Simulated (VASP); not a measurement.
# MgAuO3 (R-3) in VASP: relaxation of the atoms with PBE

Aim: the relaxation of the atoms of MgAuO3 with PBE.

Program: VASP 6.6.1. These are calculated values, not measurements. Logs are shortened: lines on timing, memory, paths and dates and some standing lists are left out, and cuts for length are marked.

### Step 1. The cell of the first run

Symmetry: R-3, No. 148, trigonal system. Conventional cell: a = 4.922 Å, b = 4.922 Å, c = 13.700 Å, α = 90.00°, β = 90.00°, γ = 120.00°. Within 2.7 Å of Mg (site symmetry 3) lie 6 O at 2.02 to 2.18 Å. Within 2.4 Å of Au (site symmetry 3) lie 6 O at 1.85 to 1.94 Å. O (site symmetry 1) has 2 Au at 1.85 to 1.94 Å and 2 Mg at 2.02 to 2.18 Å and 3 O at 2.48 to 2.59 Å within 2.6 Å.

### Step 2. Relaxation of the atoms, PBE

File INCAR:

```
SYSTEM = MgAuO3
  PREC = Accurate
  ENCUT = 520
  EDIFF = 1E-7
  ISMEAR = -1
  SIGMA = 0.1
  LREAL = .False.
  LASPH = .True.
  NELM = 120
  ALGO = Normal
  ISIF = 2
  LWAVE = .False.
  LCHARG = .False.
  GGA = PE
  IBRION = 2
  NSW = 60
  EDIFFG = -0.03
  GGA_COMPAT = .False.
  NELMIN = 4
```

File KPOINTS:

```
Automatic mesh
0
Gamma
  5 5 5
  0 0 0
```

File POSCAR:

```
MgAuO3
1.0
    2.4610060000      4.2625860000      0.0000000000
   -2.4610060000      4.2625860000      0.0000000000
   -2.4610060000      1.4208590000      4.5666300000
Mg Au O
2 2 6
Direct
    0.3590000000      0.2820000000      0.0770000000
    0.6410000000      0.7180000000      0.9230000000
    0.1536300000      0.6927400000      0.4608900000
    0.8463700000      0.3072600000      0.5391100000
    0.5606000000      0.2231000000      0.7308000000
    0.2163000000      0.8298000000      0.7308000000
    0.9539000000      0.4855000000      0.7308000000
    0.4394000000      0.7769000000      0.2692000000
    0.7837000000      0.1702000000      0.2692000000
    0.0461000000      0.5145000000      0.2692000000
```

Potentials or basis: VASP PAW PBE potentials, release 64 (Mg, Au, O).

On the command line:

```
> cat potpaw_PBE.64/Mg/POTCAR potpaw_PBE.64/Au/POTCAR potpaw_PBE.64/O/POTCAR > POTCAR
> mpirun -np 1 vasp_std > vasp.out
```

OUTCAR:

```text
SYSTEM = MgAuO3
   PREC = Accurate
   ENCUT = 520
   EDIFF = 1E-7
   ISMEAR = -1
   LREAL = .False.
   LASPH = .True.
   NELM = 120
   ISIF = 2
   GGA = PE
   IBRION = 2
   NSW = 60
   EDIFFG = -0.03
   NELMIN = 4

 ion  position               nearest neighbor table
   1  0.359  0.282  0.077-   9 2.02  10 2.02   8 2.02   7 2.18   5 2.18   6 2.18   3 2.81   2 2.93
                             2 2.93   2 2.93   3 3.34   3 3.34   3 3.34   4 3.54   4 3.54   4 3.54
   2  0.641  0.718  0.923-   6 2.02   7 2.02   5 2.02  10 2.18   8 2.18   9 2.18   4 2.81   1 2.93
                             1 2.93   1 2.93   4 3.34   4 3.34   4 3.34   3 3.54   3 3.54   3 3.54
   3  0.154  0.693  0.461-  10 1.85   9 1.85   8 1.85   6 1.94   5 1.94   7 1.94   1 2.81   4 2.86
                             4 2.86   4 2.86   1 3.34   1 3.34   1 3.34   2 3.54   2 3.54   2 3.54
   4  0.846  0.307  0.539-   7 1.85   6 1.85   5 1.85   9 1.94   8 1.94  10 1.94   2 2.81   3 2.86
                             3 2.86   3 2.86   2 3.34   2 3.34   2 3.34   1 3.54   1 3.54   1 3.54
   5  0.561  0.223  0.731-   4 1.85   3 1.94   2 2.02   1 2.18
   6  0.216  0.830  0.731-   4 1.85   3 1.94   2 2.02   1 2.18
   7  0.954  0.486  0.731-   4 1.85   3 1.94   2 2.02   1 2.18
   8  0.439  0.777  0.269-   3 1.85   4 1.94   1 2.02   2 2.18
   9  0.784  0.170  0.269-   3 1.85   4 1.94   1 2.02   2 2.18
  10  0.046  0.514  0.269-   3 1.85   4 1.94   1 2.02   2 2.18

  LATTYP: Found a trigonal (rhomboedric) cell.
 ALAT       =     5.3786150993
 COS(alpha) =     0.5812889645

  Lattice vectors:

 A1 = (   2.4610060000,   1.4208590000,   4.5666300000)
 A2 = (  -2.4610060000,   1.4208590000,   4.5666300000)
 A3 = (   0.0000000000,  -2.8417270000,   4.5666300000)

Analysis of symmetry for initial positions (statically):
=====================================================================
 Subroutine PRICEL returns:
 Original cell was already a primitive cell.

 Routine SETGRP: Setting up the symmetry group for a
 trigonal (rhombohedral) supercell.

 Subroutine GETGRP returns: Found  6 space group operations
 (whereof  6 operations were pure point group operations)
 out of a pool of 12 trial point group operations.

The static configuration has the point symmetry S_6 .

Analysis of symmetry for dynamics (positions and initial velocities):
=====================================================================
 Subroutine PRICEL returns:
 Original cell was already a primitive cell.

 Routine SETGRP: Setting up the symmetry group for a
 trigonal (rhombohedral) supercell.

 Subroutine GETGRP returns: Found  6 space group operations
 (whereof  6 operations were pure point group operations)
 out of a pool of 12 trial point group operations.

The dynamic configuration has the point symmetry S_6 .

 Subroutine INISYM returns: Found  6 space group operations
 (whereof  6 operations are pure point group operations),
 and found     1 'primitive' translations

----------------------------------------------------------------------------------------

                                     Primitive cell

  volume of cell :      95.8102

  direct lattice vectors                    reciprocal lattice vectors
     2.461006000  4.262586000  0.000000000     0.203168948  0.117299686  0.072993364
    -2.461006000  4.262586000  0.000000000    -0.203168948  0.117299686 -0.145986497
    -2.461006000  1.420859000  4.566630000     0.000000000  0.000000000  0.218979860

  length of vectors
     4.922010762  4.922010762  5.378615099     0.245692631  0.276313038  0.218979860

  position of ions in fractional coordinates (direct lattice)
     0.359000000  0.282000000  0.077000000
     0.641000000  0.718000000  0.923000000
     0.153630000  0.692740000  0.460890000
     0.846370000  0.307260000  0.539110000
     0.560600000  0.223100000  0.730800000
     0.216300000  0.829800000  0.730800000
     0.953900000  0.485500000  0.730800000
     0.439400000  0.776900000  0.269200000
     0.783700000  0.170200000  0.269200000
     0.046100000  0.514500000  0.269200000

  ion indices of the primitive-cell ions
   primitive index   ion index
                 1           1
                 2           2
                 3           3
                 4           4
                 5           5
                 6           6
                 7           7
                 8           8
                 9           9
                10          10

----------------------------------------------------------------------------------------

 KPOINTS: Automatic mesh

Automatic generation of k-mesh.
 Grid dimensions read from file:
 generate k-points for:    5    5    5

 Generating k-lattice:

  Cartesian coordinates                     Fractional coordinates (reciprocal lattice)
     0.040633790  0.023459937  0.014598673     0.200000000  0.000000000  0.000000000
    -0.040633790  0.023459937 -0.029197299     0.000000000  0.200000000  0.000000000
     0.000000000  0.000000000  0.043795972     0.000000000  0.000000000  0.200000000

  Length of vectors
     0.049138526  0.055262608  0.043795972

  Shift w.r.t. Gamma in fractional coordinates (k-lattice)
     0.000000000  0.000000000  0.000000000

 Subroutine IBZKPT returns following result:
 ===========================================

 Found     23 irreducible k-points:

 Following reciprocal coordinates:
            Coordinates               Weight
  0.000000  0.000000  0.000000      1.000000
  0.200000  0.000000 -0.000000      6.000000
  0.400000 -0.000000 -0.000000      6.000000
  0.000000  0.200000  0.000000      6.000000
  0.400000  0.200000 -0.000000      6.000000
 -0.400000  0.200000  0.000000      6.000000
[... 15 lines left out ...]
  0.000000  0.000000  0.400000      2.000000
  0.200000  0.000000  0.400000      6.000000
   k-points           NKPTS =     23   k-points in BZ     NKDIM =     23   number of bands    NBANDS=     37
   number of dos      NEDOS =    301   number of ions     NIONS =     10
   total plane-waves  NPLWV =  64000
   dimension x,y,z NGX =    40 NGY =   40 NGZ =   40
   dimension x,y,z NGXF=    80 NGYF=   80 NGZF=   80
   ions per type =               2   2   6
   NGX,Y,Z   is equivalent  to a cutoff of  13.51, 13.51, 12.36 a.u.
   NGXF,Y,Z  is equivalent  to a cutoff of  27.02, 27.02, 24.73 a.u.
 SYSTEM =  MgAuO3
   PREC   = accura    normal or accurate (medium, high low for compatibility)
   ISTART =      0    job   : 0-new  1-cont  2-samecut
   ICHARG =      2    charge: 1-file 2-atom 10-const
   ISPIN  =      1    spin polarized calculation?
   LNONCOLLINEAR =      F non collinear calculations
   LSORBIT =      F    spin-orbit coupling
   LASPH  =      T    aspherical Exc in radial PAW
   ENCUT  =  520.0 eV  38.22 Ry    6.18 a.u.   9.15  9.15 10.00*2*pi/ulx,y,z
   NELM   =    120;   NELMIN=  4; NELMDL= -5     # of ELM steps
   EDIFF  = 0.1E-06   stopping-criterion for ELM
   LREAL  =      F    real-space projection
   EDIFFG = -.3E-01   stopping-criterion for IOM
   NSW    =     60    number of steps for IOM
   IBRION =      2    ionic relax: 0-MD 1-quasi-New 2-CG
   NFREE  =      1    steps in history (QN), initial steepest desc. (CG)
   ISIF   =      2    stress and relaxation
   ISYM   =      2    0-nonsym 1-usesym 2-fastsym
   POTIM  = 0.5000    time-step for ionic-motion
   TEBEG  =    0.0;   TEEND  =   0.0 temperature during run
   PSTRESS=    0.0 pullay stress
   NELECT =      62.0000    total number of electrons
   NUPDOWN=      -1.0000    fix difference up-down
   EMIN   =  10.00;   EMAX   =-10.00  energy-range for DOS
   EFERMI =   0.00;   METHOD = LEGACY
   ISMEAR =    -1;   SIGMA  =   0.10  broadening in eV -4-tet -1-fermi 0-gaus
   EFERMI_NEDOS =   21; number of points for ismear=-14 and -15
   IALGO  =     38    algorithm
   IMIX   =      4    mixing-type and parameters
     AMIX     =   0.40;   BMIX     =  1.00
     AMIX_MAG =   1.60;   BMIX_MAG =  1.00
  volume/ion in A,a.u.               =       9.58        64.66
  Fermi-wavevector in a.u.,A,eV,Ry     =   1.416016  2.675882 27.281062  2.005101
  Thomas-Fermi vector in A             =   2.537394
   LORBIT       =      0    0 simple, 1 ext, 2 COOP (PROOUT), +10 PAW based schemes
   GGA     = PE    functional components
   LHFCALC =     F    Hartree Fock is set to
   AEXX    =    0.0000 exact exchange contribution
   IVDW    =     0    specifies the selected vdW correction
   LEPSILON=     F    determine dielectric tensor
   LRPA    =     F    only Hartree local field effects (RPA)
 conjugate gradient relaxation of ions
 non-spin polarized calculation
  energy-cutoff  :      520.00
  volume of cell :       95.81
 maximum number of plane-waves:      2592
 NGX is ok and might be reduce to    40
   NGX = 19   NGY = 19   NGZ = 19

--------------------------------------- Ionic step        1  -------------------------------------------

 number of electron      62.0000009 magnetization

 Free energy of the ion-electron system (eV)
  ---------------------------------------------------
  ext. energy  EPLUGINS =         0.00000000
  ---------------------------------------------------
  free energy    TOTEN  =       -41.68394982 eV

  energy without entropy =      -41.46685789  energy(sigma->0) =      -41.57540386

------------------------ aborting loop because EDIFF is reached ----------------------------------------

  FORCE on cell =-STRESS in cart. coord.  units (eV):
  Direction    XX          YY          ZZ          XY          YZ          ZX
  --------------------------------------------------------------------------------------
  -------------------------------------------------------------------------------------
  Total       51.0733999     51.0733657     35.9339275     -0.0000002     -0.0000236      0.0000000
  in kB      854.0704661    854.0698932    600.9019615     -0.0000026     -0.0003948      0.0000000
  external PRESSURE =     769.6807736 kB  Pullay stress =       0.0000000 kB
[... 113 lines left out ...]
  FREE ENERGIE OF THE ION-ELECTRON SYSTEM (eV)
  ---------------------------------------------------
  free  energy   TOTEN  =       -45.2688991187 eV

  energy  without entropy=      -45.0260495222  energy(sigma->0) =      -45.14747432

[... ionic steps 4 to 9 ...]

--------------------------------------- Ionic step       10  -------------------------------------------

 number of electron      62.0000018 magnetization

------------------------ aborting loop because EDIFF is reached ----------------------------------------

  FORCE on cell =-STRESS in cart. coord.  units (eV):
  Direction    XX          YY          ZZ          XY          YZ          ZX
  --------------------------------------------------------------------------------------
  -------------------------------------------------------------------------------------
  Total       29.9582890     29.9582689     23.5074627     -0.0000016     -0.0000154      0.0000000
  in kB      500.9748693    500.9745333    393.1014911     -0.0000260     -0.0002582      0.0000000
  external PRESSURE =     465.0169646 kB  Pullay stress =       0.0000000 kB
[... 73 lines left out ...]
  energy  without entropy=      -45.3301260584  energy(sigma->0) =      -45.44892669

--------------------------------------- Ionic step       12  -------------------------------------------

 number of electron      62.0000019 magnetization

 Free energy of the ion-electron system (eV)
  ---------------------------------------------------
  ext. energy  EPLUGINS =         0.00000000
  ---------------------------------------------------
  free energy    TOTEN  =       -45.56803148 eV

  energy without entropy =      -45.33024677  energy(sigma->0) =      -45.44913912

 E-fermi :   7.3240     XC(G=0): -11.9313

 val. band max:        7.3237185355   @ k =  -0.2000  -0.4000   0.2000
 cond. band min:       7.3306003362   @ k =  -0.4000   0.4000   0.0000
 fundamental gap:      0.0068818006
 Fermi energy:         7.3239668881

 k-point     1 :       0.0000    0.0000    0.0000
  band No.  band energies     occupation
      1     -13.8110      2.00000
      2     -12.0375      2.00000
      3     -12.0375      2.00000
      4     -11.9193      2.00000
      5     -11.8224      2.00000
      6     -11.8224      2.00000
[... 946 lines left out ...]
  FREE ENERGIE OF THE ION-ELECTRON SYSTEM (eV)
  ---------------------------------------------------
  free  energy   TOTEN  =       -45.5680314787 eV

  energy  without entropy=      -45.3302467700  energy(sigma->0) =      -45.44913912

 reached required accuracy - stopping structural energy minimisation
```

Wall time 21 min (1 thread of Intel Xeon 8259CL, shared host); peak memory 0.29 GiB.

What came out:

- Free energy: -45.5680 eV
- Energy gained by relaxing: 388.4 meV/atom
- Ionic steps: 12
- Pressure after relaxing: 46.6 GPa
- Largest force after relaxing: 0.012 eV/Å
- Band gap on the k mesh: zero (bands 31 and 32 overlap by 0.29 eV)

Forces on the atoms (eV/Å):
```
Mg   0.000  0.000  0.003
Mg   0.000  0.000 -0.003
Au   0.000  0.000  0.000
Au   0.000  0.000  0.000
O    0.001 -0.011  0.004
O    0.009  0.006  0.004
O   -0.010  0.005  0.004
O   -0.001  0.011 -0.004
O   -0.009 -0.006 -0.004
O    0.010 -0.005 -0.004
```

The path:
```
step  energy change (eV)  largest force (eV/Å)  pressure (GPa)
   1              0.0000                6.7469           76.97
   2             -1.8057                3.8455           49.67
   3             -3.5849                2.5617           50.81
   4             -3.6581                2.0743           45.55
   5             -3.8264                0.8720           47.04
   6             -3.8778                0.1850           46.89
   7             -3.8783                0.1891           46.89
   8             -3.8818                0.1027           46.69
   9             -3.8818                0.1113           46.66
  10             -3.8838                0.0437           46.50
  11             -3.8838                0.0449           46.49
  12             -3.8841                0.0117           46.62
```

Final structure:
```cif
data_structure
_symmetry_space_group_name_H-M 'P 1'
_symmetry_Int_Tables_number 1
_cell_length_a 4.9220
_cell_length_b 4.9220
_cell_length_c 5.3786
_cell_angle_alpha 62.771
_cell_angle_beta 90.000
_cell_angle_gamma 60.000
_cell_volume 95.81
loop_
_atom_site_label
_atom_site_type_symbol
_atom_site_fract_x
_atom_site_fract_y
_atom_site_fract_z
_atom_site_occupancy
Mg1 Mg 0.35405 0.29190 0.06216 1
Mg2 Mg 0.64595 0.70810 0.93784 1
Au1 Au 0.15490 0.69021 0.46469 1
Au2 Au 0.84510 0.30979 0.53531 1
O1 O 0.56367 0.18258 0.76875 1
O2 O 0.25375 0.79493 0.76875 1
O3 O 0.95132 0.48500 0.76875 1
O4 O 0.43633 0.81742 0.23125 1
O5 O 0.74625 0.20507 0.23125 1
O6 O 0.04868 0.51500 0.23125 1
```

Levels at points of the mesh, in eV from the Fermi level:
```csv
k point,band 27,band 28,band 29,band 30,band 31,band 32,band 33,band 34,band 35,band 36
"(0.00, 0.00, 0.00)",-2.66,-2.59,-2.51,-2.51,0.27,0.27,0.43,0.43,3.06,7.19
```

Caveat: spin-orbit coupling is left out, which moves the levels of the heavy elements.
